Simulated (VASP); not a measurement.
# AgPb2 (P1) in VASP: single point with PBE

Aim: the single point of AgPb2 with PBE.

All numbers are computed with VASP 6.6.1; they aren't measurements. Logs are shortened: lines on timing, memory, paths and dates and some standing lists are left out, and cuts for length are marked.

**1. The cell of the first run**

The typed cell holds 6 atoms: a = 5.883 Å, b = 5.887 Å, c = 5.887 Å, α = 104.46°, β = 120.00°, γ = 60.03°.

**2. Single point, PBE**

Contents of INCAR:

```
SYSTEM = AgPb2
ALGO = Fast
EDIFF = 1E-6
ENCUT = 520
GGA = PE
ISIF = 2
ISMEAR = -1
LASPH = .True.
LCHARG = .False.
LREAL = .False.
LWAVE = .False.
NBANDS = 48
NELM = 100
PREC = Accurate
SIGMA = 0.1
```

Contents of KPOINTS:

```
Automatic mesh
0
Gamma
  4 4 4
  0 0.5 0.5
```

Contents of POSCAR:

```
AgPb2
1.0
   -0.0010691300     -0.0007951700      5.8826318400
    3.6057008500     -3.6057572300      2.9411482800
    3.6060341500      3.6050213900     -2.9424587300
Ag Pb
2 4
Direct
    0.2507020000      0.9867130000      0.9926780000
    0.7675480000      0.0062270000      0.0102590000
    0.6560370000      0.5068750000      0.8065730000
    0.1509140000      0.1928430000      0.5115380000
    0.3474510000      0.4984710000      0.1855550000
    0.8612630000      0.7978380000      0.5132180000
```

Potentials or basis: VASP PAW PBE potentials, release 64 (Ag, Pb_d).

Launch:

```sh
> cat potpaw_PBE.64/Ag/POTCAR potpaw_PBE.64/Pb_d/POTCAR > POTCAR
> mpirun -np 1 vasp_std > vasp.out
```

OUTCAR:

```text
SYSTEM = AgPb2
   EDIFF = 1E-6
   ENCUT = 520
   GGA = PE
   ISIF = 2
   ISMEAR = -1
   LASPH = .True.
   LREAL = .False.
   NELM = 100
   PREC = Accurate

 ion  position               nearest neighbor table
   1  0.251  0.987  0.993-   2 2.84   6 2.99   4 3.03   3 3.03   5 3.04   2 3.05   3 3.15   5 3.17
                             6 3.20   4 3.22
   2  0.768  0.006  0.010-   1 2.84   4 3.03   1 3.05   5 3.08   5 3.08   6 3.08   3 3.10   3 3.14
                             4 3.16   6 3.18
   3  0.656  0.507  0.807-   1 3.03   2 3.10   2 3.14   1 3.15   5 3.17   5 3.51   5 3.53   4 3.60
                             6 3.61   6 3.63   4 3.74   4 3.81   6 3.90   6 3.91   4 3.94
   4  0.151  0.193  0.512-   1 3.03   2 3.03   6 3.09   2 3.16   1 3.22   6 3.51   3 3.60   6 3.62
                             5 3.66   3 3.74   5 3.77   5 3.78   3 3.81   5 3.91   3 3.94
   5  0.347  0.498  0.186-   1 3.04   2 3.08   2 3.08   3 3.17   1 3.17   3 3.51   3 3.53   4 3.66
                             6 3.71   6 3.71   6 3.75   4 3.77   4 3.78   4 3.91   6 3.94
   6  0.861  0.798  0.513-   1 2.99   2 3.08   4 3.09   2 3.18   1 3.20   4 3.51   3 3.61   4 3.62
                             3 3.63   5 3.71   5 3.71   5 3.75   3 3.90   3 3.91   5 3.94

  LATTYP: Found a triclinic cell.
 ALAT       =     5.8870811860
 B/A-ratio  =     1.7320390689
 C/A-ratio  =     0.9999306355
 COS(alpha) =     0.0000135479
 COS(beta)  =     0.2496228214
 COS(gamma) =     0.8662434907

  Lattice vectors:

 A1 = (  -3.6060341500,  -3.6050213900,   2.9424587300)
 A2 = (  -7.2109991700,  -7.2092476100,   0.0022856200)
 A3 = (   3.6057008500,  -3.6057572300,   2.9411482800)

Analysis of symmetry for initial positions (statically):
=====================================================================
 Subroutine PRICEL returns:
 Original cell was already a primitive cell.

 Routine SETGRP: Setting up the symmetry group for a
 triclinic supercell.

 Subroutine GETGRP returns: Found  1 space group operations
 (whereof  1 operations were pure point group operations)
 out of a pool of  2 trial point group operations.

The static configuration has the point symmetry C_1 .

Analysis of symmetry for dynamics (positions and initial velocities):
=====================================================================
 Subroutine PRICEL returns:
 Original cell was already a primitive cell.

 Routine SETGRP: Setting up the symmetry group for a
 triclinic supercell.

 Subroutine GETGRP returns: Found  1 space group operations
 (whereof  1 operations were pure point group operations)
 out of a pool of  2 trial point group operations.

[... 113 lines left out ...]
   NFREE  =      0    steps in history (QN), initial steepest desc. (CG)
   ISIF   =      2    stress and relaxation
   ISYM   =      2    0-nonsym 1-usesym 2-fastsym
   POTIM  = 0.5000    time-step for ionic-motion
   TEBEG  =    0.0;   TEEND  =   0.0 temperature during run
   PSTRESS=    0.0 pullay stress
   NELECT =      78.0000    total number of electrons
   NUPDOWN=      -1.0000    fix difference up-down
   EMIN   =  10.00;   EMAX   =-10.00  energy-range for DOS
   EFERMI =   0.00;   METHOD = LEGACY
   ISMEAR =    -1;   SIGMA  =   0.10  broadening in eV -4-tet -1-fermi 0-gaus
   EFERMI_NEDOS =   21; number of points for ismear=-14 and -15
   IALGO  =     68    algorithm
   IMIX   =      4    mixing-type and parameters
     AMIX     =   0.40;   BMIX     =  1.00
     AMIX_MAG =   1.60;   BMIX_MAG =  1.00
  volume/ion in A,a.u.               =      25.49       172.01
  Fermi-wavevector in a.u.,A,eV,Ry     =   1.307980  2.471724 23.277010  1.710812
  Thomas-Fermi vector in A             =   2.438678
   LORBIT       =      0    0 simple, 1 ext, 2 COOP (PROOUT), +10 PAW based schemes
   GGA     = PE    functional components
   LHFCALC =     F    Hartree Fock is set to
   AEXX    =    0.0000 exact exchange contribution
   IVDW    =     0    specifies the selected vdW correction
   LEPSILON=     F    determine dielectric tensor
   LRPA    =     F    only Hartree local field effects (RPA)
 non-spin polarized calculation
 RMM-DIIS sequential band-by-band and
  energy-cutoff  :      520.00
  volume of cell :      152.94
 maximum number of plane-waves:      4142
 NGX is ok and might be reduce to    48
   NGX = 21   NGY = 21   NGZ = 21

 number of electron      78.0000002 magnetization

 Free energy of the ion-electron system (eV)
  ---------------------------------------------------
  ext. energy  EPLUGINS =         0.00000000
  ---------------------------------------------------
  free energy    TOTEN  =       -19.38964597 eV

  energy without entropy =      -19.28890575  energy(sigma->0) =      -19.33927586

 E-fermi :   7.7413     XC(G=0): -10.7102

 val. band max:        7.7240619844   @ k =   0.5000   0.3750   0.1250
 cond. band min:       7.7463465105   @ k =   0.5000   0.1250   0.1250
 fundamental gap:      0.0222845261
 Fermi energy:         7.7413280066

 k-point     1 :       0.0000    0.1250    0.1250
  band No.  band energies     occupation
      1      -9.3805      2.00000
      2      -9.3250      2.00000
      3      -9.2991      2.00000
      4      -9.2866      2.00000
      5      -9.2635      2.00000
      6      -9.2550      2.00000
[... 1213 lines left out ...]
     47      12.2596      0.00000
     48      12.8102      0.00000

 [... further k-points ...]

------------------------ aborting loop because EDIFF is reached ----------------------------------------

  FORCE on cell =-STRESS in cart. coord.  units (eV):
  Direction    XX          YY          ZZ          XY          YZ          ZX
  --------------------------------------------------------------------------------------
  -------------------------------------------------------------------------------------
  Total        3.8494140      3.7315037      2.6246476     -0.2320446     -0.0471951      0.0367660
  in kB       40.3264075     39.0911801     27.4957717     -2.4308962     -0.4944151      0.3851606
  external PRESSURE =      35.6377864 kB  Pullay stress =       0.0000000 kB

 VOLUME and BASIS-vectors are now :
 -----------------------------------------------------------------------------
  energy-cutoff  :      520.00
  volume of cell :      152.94
      direct lattice vectors                 reciprocal lattice vectors
    -0.001069130 -0.000795170  5.882631840     0.000045047  0.138719573  0.170010699
     3.605700850 -3.605757230  2.941148280     0.138648739 -0.138682423  0.000006452
     3.606034150  3.605021390 -2.942458730     0.138677049  0.138710732  0.000043954

 POSITION                                       TOTAL-FORCE (eV/Angst)
 -----------------------------------------------------------------------------------
      7.13715      0.02058      1.45594         0.341244      0.061207      0.275988
      0.05863      0.01392      4.50333        -0.039348     -0.011015     -0.347085
      4.73547      1.07952      2.97671         0.108986      0.211419      0.012248
      2.53980      1.14864     -0.05023        -0.340645      0.268877      0.254002
      2.46608     -1.12871      2.96402        -0.184786      0.010205     -0.087903
      4.72653     -1.02733      5.90293         0.114548     -0.540693     -0.107251
 -----------------------------------------------------------------------------------
    total drift:                               -0.000168      0.000062     -0.000199

  FREE ENERGIE OF THE ION-ELECTRON SYSTEM (eV)
  ---------------------------------------------------
  free  energy   TOTEN  =       -19.3896459712 eV

  energy  without entropy=      -19.2889057517  energy(sigma->0) =      -19.33927586
```

OSZICAR:

```text
N       E                     dE             d eps       ncg     rms          rms(c)
DAV:   1     0.942958044626E+03    0.94296E+03   -0.37510E+04  3072   0.196E+03
DAV:   2     0.848420016246E+02   -0.85812E+03   -0.83050E+03  3080   0.538E+02
DAV:   3    -0.156924049413E+02   -0.10053E+03   -0.97226E+02  3632   0.219E+02
DAV:   4    -0.199318898404E+02   -0.42395E+01   -0.42271E+01  3512   0.464E+01
DAV:   5    -0.200929846231E+02   -0.16109E+00   -0.16108E+00  3744   0.851E+00    0.613E+00
RMM:   6    -0.194423025812E+02    0.65068E+00   -0.33576E+00  3127   0.739E+00    0.476E+00
RMM:   7    -0.194019613054E+02    0.40341E-01   -0.21013E-01  3513   0.341E+00    0.281E+00
RMM:   8    -0.193905421226E+02    0.11419E-01   -0.97006E-02  3219   0.180E+00    0.295E-01
RMM:   9    -0.193891278974E+02    0.14142E-02   -0.32101E-02  3556   0.148E+00    0.199E-01
RMM:  10    -0.193895511838E+02   -0.42329E-03   -0.10795E-02  4462   0.716E-01    0.737E-02
RMM:  11    -0.193896724854E+02   -0.12130E-03   -0.19572E-03  4840   0.257E-01    0.683E-02
RMM:  12    -0.193896422347E+02    0.30251E-04   -0.35342E-04  4282   0.113E-01    0.307E-02
RMM:  13    -0.193896457272E+02   -0.34925E-05   -0.10537E-04  3771   0.615E-02    0.102E-02
RMM:  14    -0.193896456797E+02    0.47519E-07   -0.30654E-05  4246   0.389E-02    0.375E-03
RMM:  15    -0.193896459712E+02   -0.29155E-06   -0.96989E-06  3309   0.174E-02
   1 F= -.19389646E+02 E0= -.19339276E+02  d E =-.100740E+00
```

stdout:

```text
POSCAR found type information on POSCAR AgPb
 POSCAR found :  2 types and       6 ions
 scaLAPACK will be used
 LDA part: xc-table for (Slater+PW92), standard interpolation
 POSCAR, INCAR and KPOINTS ok, starting setup
 FFT: planning ... GRIDC
 FFT: planning ... GRID_SOFT
 FFT: planning ... GRID
 WAVECAR not read
 entering main loop
```

It took 5.6 min on 1 thread of Intel Xeon Platinum 8259CL at 2.50GHz (Skylake/Cascade Lake), shared host; peak memory 0.43 GiB.

What came out:

```
Free energy            : -19.3896 eV
Pressure               : 3.6 GPa
Largest force          : 0.563 eV/Å
Band gap on the k mesh : zero (bands 39 and 40 overlap by 1.60 eV)
```

Forces in eV/Å, atoms in the order of the input:
```
Ag   0.341  0.061  0.276
Ag  -0.039 -0.011 -0.347
Pb   0.109  0.211  0.012
Pb  -0.341  0.269  0.254
Pb  -0.185  0.010 -0.088
Pb   0.115 -0.541 -0.107
```

Caveat: the cell stands under pressure; spin-orbit coupling is left out, which moves the levels of the heavy elements.
